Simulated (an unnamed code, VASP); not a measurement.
Two plane-wave programs on Sn

INCAR

```
PREC     = Accurate       # precision mode
ENCUT    = 600            # plane-wave cutoff, eV
EDIFF    = 1E-6           # SCF threshold, eV
ISMEAR   = -1             # smearing method
SIGMA    = 0.1            # smearing width, eV
LREAL    = False          # projectors in reciprocal space
LASPH    = True           # aspherical terms in the spheres
NELM     = 80             # most SCF steps
ALGO     = Normal         # electronic algorithm
ISIF     = 3              # what is computed and relaxed
LWAVE    = False          # write WAVECAR
LCHARG   = False          # write CHGCAR
GGA      = B5             # functional
ALDAX    = 1.0          
AGGAX    = 1.0          
AGGAC    = 1.0          
ALDAC    = 0.0          
IBRION   = 2              # ionic algorithm
NSW      = 80             # ionic steps
EDIFFG   = -0.01          # ionic threshold
```

File KPOINTS:

```
regular mesh
0
Gamma
  9 9 9
```

POSCAR

```
Sn
1.0
    0.0000000000      3.2456000000      3.2456000000
    3.2456000000      0.0000000000      3.2456000000
    3.2456000000      3.2456000000      0.0000000000
Sn
2
Direct
    0.5000000000      0.5000000000      0.5000000000
    0.7500000000      0.7500000000      0.7500000000
```

Input for the unnamed code:

```yaml
crystal:
  lattice:
    - [0.0, 3.2456, 3.2456]
    - [3.2456, 0.0, 3.2456]
    - [3.2456, 3.2456, 0.0]
  atoms:
    - { symbol: Sn, position: [0.5, 0.5, 0.5] }
    - { symbol: Sn, position: [0.75, 0.75, 0.75] }
hamiltonian:
  xc: blyp
  pseudopotentials:
    kind: paw
    paw:
      Sn: "pseudopotentials/Sn.paw"
basis:
  ecutwfc: 420
  fft_grid_basis: typed
kpoints:
  mp_grid: { grid: [9, 9, 9], shift: [0, 0, 0] }
magnetization:
  spin_polarized: false
scf:
  occupations: { method: fermi_dirac, width: 0.1 }
relax:
  max_steps: 60
  f_tol: 0.01
  cell: {}
```

Alike in both runs: task relaxation of cell and atoms; functional BLYP; k mesh 9 × 9 × 9; occupations fermi-dirac, width 0.1 eV; no spin polarisation.

```csv
,VASP,unnamed code
version,VASP 6.6.1,unnamed code
potentials or method,"VASP PAW PBE potentials, release 64 (Sn_d), cutoff 600 eV","plane waves (420 eV) with PAW, scalar-relativistic"
valence electrons in the cell,28,28
```

|  | VASP | unnamed code | unnamed code less VASP |
| --- | --- | --- | --- |
| relaxed volume (Å³/atom) | 39.55 | 39.56 | +0.003 |
| relaxed length of the cell vector where the two differ most in proportion (Å) | 4.818 | 4.819 | +0.0001 |

VASP's potentials were made for PBE, not for BLYP.

Noted on VASP's run: the volume moved by over 15 %.
